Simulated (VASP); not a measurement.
## ZnF2: dielectric tensor with r2SCAN

ZnF2:

```xyz
6
Lattice="4.7034 0.0000 0.0000 0.0000 4.7034 0.0000 0.0000 0.0000 3.1268" Properties=species:S:1:pos:R:3 pbc="T T T"
Zn    0.0000    0.0000    0.0000
Zn    2.3517    2.3517    1.5634
F     1.4260    1.4260    0.0000
F     0.9257    3.7777    1.5634
F     3.2773    3.2773    0.0000
F     3.7777    0.9257    1.5634
```

| Item | Value |
| --- | --- |
| Program | VASP 6.6.1 |
| Task | dielectric tensor |
| Functional | r2SCAN |
| Potentials or basis | VASP PAW PBE potentials, release 64 (Zn, F) |
| Cutoff | 580 eV |
| k mesh | 4 × 4 × 6 |
| Occupations | gaussian, width 0.01 eV |
| Spin | no spin polarisation |
| Dipole correction | no |
| Further INCAR settings | ALGO = Normal; EDIFF = 1e-08 |

| Property | Result |
| --- | --- |
| Band gap on the k mesh | 4.22 eV |
| Electronic dielectric tensor (diagonal) | 2.33, 2.33, 2.43 |
| Born charges (mean of the diagonal) | Zn +2.25; F -1.12 e |

Levels at points of the mesh, in eV from the valence-band top:
| k point | band 24 | band 25 | band 26 | band 27 | band 28 | band 29 |
| --- | --- | --- | --- | --- | --- | --- |
| (0.00, 0.00, 0.00) | -0.37 | -0.37 | 0.00 | 4.22 | 10.25 | 10.43 |
| (0.50, 0.00, 0.00) | -0.67 | -0.46 | -0.46 | 6.84 | 6.84 | 11.35 |
| (0.50, 0.50, 0.00) | -1.37 | -0.39 | -0.39 | 7.84 | 7.84 | 9.88 |
| (0.00, 0.00, 0.50) | -1.29 | -1.25 | -1.25 | 9.12 | 9.12 | 12.81 |
| (0.50, 0.00, 0.50) | -1.43 | -0.07 | -0.07 | 9.69 | 9.69 | 11.16 |
| (0.50, 0.50, 0.50) | -1.25 | -0.81 | -0.81 | 9.03 | 9.03 | 12.23 |

Electronic dielectric tensor:
```
2.33 0.00 0.00
0.00 2.33 0.00
0.00 0.00 2.43
```

Born effective charge tensors (e):
atom 1, Zn
```
2.19 0.14 0.00
0.14 2.19 0.00
0.00 0.00 2.36
```
atom 2, Zn
```
 2.19 -0.14  0.00
-0.14  2.19  0.00
 0.00  0.00  2.36
```
atom 3, F
```
-1.09 -0.38  0.00
-0.38 -1.09  0.00
 0.00  0.00 -1.18
```
atom 4, F
```
-1.09  0.38  0.00
 0.38 -1.09  0.00
 0.00  0.00 -1.18
```
atom 5, F
```
-1.09 -0.38  0.00
-0.38 -1.09  0.00
 0.00  0.00 -1.18
```
atom 6, F
```
-1.09  0.38  0.00
 0.38 -1.09  0.00
 0.00  0.00 -1.18
```

Dipole moments of the cell (e·Å, modulo the quantum): ionic -28.220, -28.220, -40.648; electronic -4.703, 4.703, -3.121

Wall time 41 min on 4 MPI ranks on AMD EPYC 7R43 64-Core Processor (Zen 3) (shared host), peak memory 0.45 GiB a rank.

Caveat: the PAW data sets were made with another functional, which shifts forces and pressure a little. r2SCAN opens gaps a little over a GGA but as a rule still falls short of measured ones.
